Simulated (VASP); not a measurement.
# SiNi3 (Pm-3m) in VASP: notebook, part 2 of 2

VASP 6.6.1.

## (3) Relaxation of cell and atoms, PBEsol

This run uses another cell than the first one, of 10.46 Å³/atom, 1.009 times its volume.

File INCAR:

```
SYSTEM = SiNi3
ALGO = Normal
EDIFF = 1E-6
EDIFFG = -0.01
ENCUT = 600
GGA = PS
IBRION = 2
ISIF = 3
ISMEAR = 0
LASPH = .TRUE.
LCHARG = .FALSE.
LREAL = .FALSE.
LWAVE = .FALSE.
NELM = 100
NSW = 80
PREC = Accurate
SIGMA = 0.1
```

File KPOINTS:

```
k-points
0
G
  12 12 12
  0 0 0
```

File POSCAR:

```
SiNi3
1.0
    3.4715365977      0.0000000000      0.0000000000
    0.0000000000      3.4715365977      0.0000000000
    0.0000000000      0.0000000000      3.4715365977
Si Ni
1 3
Direct
    0.0000000000      0.0000000000      0.0000000000
    0.0000000000      0.5000000000      0.5000000000
    0.5000000000      0.0000000000      0.5000000000
    0.5000000000      0.5000000000      0.0000000000
```

Potentials or basis: VASP PAW PBE potentials, release 64 (Si, Ni).

Run with:

```console
cat potpaw_PBE.64/Si/POTCAR potpaw_PBE.64/Ni/POTCAR > POTCAR
mpirun -np 1 vasp_std > vasp.out
```

OUTCAR:

```text
SYSTEM = SiNi3
   EDIFF = 1E-6
   EDIFFG = -0.01
   ENCUT = 600
   GGA = PS
   IBRION = 2
   ISIF = 3
   ISMEAR = 0
   LASPH = .TRUE.
   LREAL = .FALSE.
   NELM = 100
   NSW = 80
   PREC = Accurate

 ion  position               nearest neighbor table
   1  0.000  0.000  0.000-   2 2.45   3 2.45   4 2.45   2 2.45   3 2.45   2 2.45   4 2.45   2 2.45
                             3 2.45   4 2.45   3 2.45   4 2.45
   2  0.000  0.500  0.500-   1 2.45   3 2.45   4 2.45   1 2.45   4 2.45   1 2.45   3 2.45   1 2.45
                             3 2.45   4 2.45   4 2.45   3 2.45
   3  0.500  0.000  0.500-   1 2.45   2 2.45   4 2.45   1 2.45   4 2.45   2 2.45   4 2.45   4 2.45
                             1 2.45   2 2.45   1 2.45   2 2.45
   4  0.500  0.500  0.000-   1 2.45   2 2.45   3 2.45   2 2.45   3 2.45   1 2.45   3 2.45   3 2.45
                             1 2.45   2 2.45   2 2.45   1 2.45

  LATTYP: Found a simple cubic cell.
 ALAT       =     3.4715365977

  Lattice vectors:

 A1 = (   3.4715365977,   0.0000000000,   0.0000000000)
 A2 = (   0.0000000000,   3.4715365977,   0.0000000000)
 A3 = (   0.0000000000,   0.0000000000,   3.4715365977)

Analysis of symmetry for initial positions (statically):
=====================================================================
 Subroutine PRICEL returns:
[... 184 lines left out ...]
  -------------------------------------------------------------------------------------
  Total       -0.5631101     -0.5631101     -0.5631101     -0.0000000      0.0000000      0.0000000
  in kB      -21.5644623    -21.5644623    -21.5644623     -0.0000000      0.0000000      0.0000000
  external PRESSURE =     -21.5644623 kB  Pullay stress =       0.0000000 kB
[... 63 lines left out ...]
--------------------------------------- Ionic step        3  -------------------------------------------

 number of electron      33.9999971 magnetization

 Free energy of the ion-electron system (eV)
  ---------------------------------------------------
  ext. energy  EPLUGINS =         0.00000000
  ---------------------------------------------------
  free energy    TOTEN  =       -26.29701007 eV

  energy without entropy =      -26.28706368  energy(sigma->0) =      -26.29203687

 E-fermi :  11.0924     XC(G=0): -13.4546

 val. band max:       11.0841526706   @ k =   0.0833   0.0833   0.0000
 cond. band min:      11.1195811868   @ k =   0.4167   0.4167   0.3333
 fundamental gap:      0.0354285162
 Fermi energy:        11.0924468407

 k-point     1 :       0.0000    0.0000    0.0000
  band No.  band energies     occupation
      1      -1.1447      2.00000
      2       5.9608      2.00000
      3       6.7887      2.00000
      4       6.7887      2.00000
      5       7.3354      2.00000
      6       7.3354      2.00000
[... 565 lines left out ...]
     20      15.7011      0.00000
     21      17.3485      0.00000

 [... further k-points ...]

------------------------ aborting loop because EDIFF is reached ----------------------------------------

  FORCE on cell =-STRESS in cart. coord.  units (eV):
  Direction    XX          YY          ZZ          XY          YZ          ZX
  --------------------------------------------------------------------------------------
  -------------------------------------------------------------------------------------
  Total       -0.0021896     -0.0021896     -0.0021896     -0.0000000     -0.0000000      0.0000000
  in kB       -0.0845984     -0.0845984     -0.0845984     -0.0000000     -0.0000000      0.0000000
  external PRESSURE =      -0.0845984 kB  Pullay stress =       0.0000000 kB
[... 19 lines left out ...]
  FREE ENERGIE OF THE ION-ELECTRON SYSTEM (eV)
  ---------------------------------------------------
  free  energy   TOTEN  =       -26.2970100653 eV

  energy  without entropy=      -26.2870636802  energy(sigma->0) =      -26.29203687

 reached required accuracy - stopping structural energy minimisation
```

OSZICAR:

```text
N       E                     dE             d eps       ncg     rms          rms(c)
DAV:   1     0.212867755358E+03    0.21287E+03   -0.17378E+04  3544   0.242E+03
DAV:   2    -0.184254896263E+02   -0.23129E+03   -0.22330E+03  3528   0.395E+02
DAV:   3    -0.302723885799E+02   -0.11847E+02   -0.11369E+02  3780   0.119E+02
[... 28 lines left out ...]
DAV:   5    -0.262970229222E+02    0.28482E-03   -0.75421E-04  4399   0.355E-01    0.521E-02
DAV:   6    -0.262970054504E+02    0.17472E-04   -0.11056E-04  4915   0.913E-02    0.161E-02
DAV:   7    -0.262970083631E+02   -0.29128E-05   -0.64497E-06  3577   0.257E-02    0.943E-03
DAV:   8    -0.262970102262E+02   -0.18631E-05   -0.78296E-07  1884   0.134E-02    0.320E-03
DAV:   9    -0.262970100653E+02    0.16086E-06   -0.68841E-07  1819   0.165E-02
   3 F= -.26297010E+02 E0= -.26292037E+02  d E =-.245778E-02
```

CONTCAR:

```text
SiNi3
   1.00000000000000
     3.4613058688463232    0.0000000000000000    0.0000000000000000
    -0.0000000000000000    3.4613058688463232   -0.0000000000000000
    -0.0000000000000000    0.0000000000000000    3.4613058688463232
  Si              Ni
     1     3
Direct
     0.0000000000000000    0.0000000000000000    0.0000000000000000
     0.0000000000000000    0.5000000000000000    0.5000000000000000
     0.5000000000000000    0.0000000000000000    0.5000000000000000
     0.5000000000000000    0.5000000000000000    0.0000000000000000

  0.00000000E+00  0.00000000E+00  0.00000000E+00
  0.00000000E+00  0.00000000E+00  0.00000000E+00
  0.00000000E+00  0.00000000E+00  0.00000000E+00
  0.00000000E+00  0.00000000E+00  0.00000000E+00
```

Wall time 1.8 min (1 thread of Intel Xeon Platinum 8375C at 2.90GHz (Ice Lake), shared host); peak memory 0.22 GiB.

What came out:

```
Free energy                            : -26.2970 eV
Relaxed volume                         : 10.37 Å³/atom
Relaxed cell                           : a = 3.461 Å, b = 3.461 Å, c = 3.461 Å, α = 90.00°, β = 90.00°, γ = 90.00°
Space group after relaxing (to 0.05 Å) : Pm-3m (No. 221)
Energy gained by relaxing              : 0.6 meV/atom
Ionic steps                            : 3
Pressure after relaxing                : 0.0 GPa
Band gap on the k mesh                 : zero (band 17 reaches 11.13 eV, above the bottom of band 18 at 10.88 eV)
```

Step by step:
| step | energy change (eV) | largest force (eV/Å) | pressure (GPa) | volume (Å³) |
| --- | --- | --- | --- | --- |
| 1 | 0.0000 | 0.0000 | -2.16 | 41.84 |
| 2 | 0.0017 | 0.0000 | 2.78 | 40.99 |
| 3 | -0.0025 | 0.0000 | -0.01 | 41.47 |

Final structure:
```
Si Ni
1.0
     3.46131    0.00000    0.00000
     0.00000    3.46131    0.00000
     0.00000    0.00000    3.46131
Si Ni
1 3
Direct
  0.00000 0.00000 0.00000
  0.00000 0.50000 0.50000
  0.50000 0.00000 0.50000
  0.50000 0.50000 0.00000
```

Caveat: the PAW data sets were made with another functional, which shifts forces and pressure a little. Spin polarisation is off, so any magnetic state and its effect on volume and gap are missing.
